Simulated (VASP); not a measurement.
## Bi: elastic constants with LDA

The system is Bi.

```
Bi
1.0
    -1.98143    1.98143    1.98143
     1.98143   -1.98143    1.98143
     1.98143    1.98143   -1.98143
Bi
1
Direct
  0.00000 0.00000 0.00000
```

```
Program                   : VASP 6.6.1
Task                      : elastic constants
Functional                : LDA
Potentials or basis       : VASP PAW LDA potentials, release 64 (Bi_d)
Cutoff                    : 600 eV
k mesh                    : 7 × 7 × 7
Occupations               : fermi-dirac, width 0.05 eV
Spin                      : no spin polarisation
Dipole correction         : no
Ions in elastic constants : relaxed
Further INCAR settings    : ALGO = Normal; EDIFF = 1e-08; IBRION = 6; POTIM = 0.015; NSW = 1; ISIF = 3
```

* Elastic constants C11, C12, C44: 56, 52, -6 GPa
* Voigt bulk modulus: 53 GPa

Elastic tensor in Voigt notation (GPa, in the Cartesian axes of the cell as first typed):
```
56 52 52  0  0  0
52 56 52  0  0  0
52 52 56  0  0  0
 0  0  0 -6  0  0
 0  0  0  0 -6  0
 0  0  0  0  0 -6
```

Clamped-ion elastic tensor (GPa):
```
56 52 52  0  0  0
52 56 52  0  0  0
52 52 56  0  0  0
 0  0  0 -6  0  0
 0  0  0  0 -6  0
 0  0  0  0  0 -6
```

Run time: 5.1 min on 1 thread of Intel Xeon 8259CL, on a shared host, peak memory 0.21 GiB.

On the elastic constants: the cell is under a tension of 2.2 GPa (a pressure of −2.2 GPa), the mean of the first three numbers on the first "in kB" line of OUTCAR. By the convention of its IBRION = 6 tables, VASP leaves the pressure out of the nine constants of the upper-left block (C11, C12, …, C33). The slopes of stress against strain, which give the moduli and decide stability, include it. So 2.2 GPa was taken from those nine, and the others, such as C44, are unchanged. That makes C11 56 GPa in place of 58, and the Voigt bulk modulus 53 GPa in place of 55.

Caveat: the cell is under stress, which shifts elastic constants; the elastic tensor has a negative eigenvalue, so either the cell is unstable as it stands or the mesh is too thin.
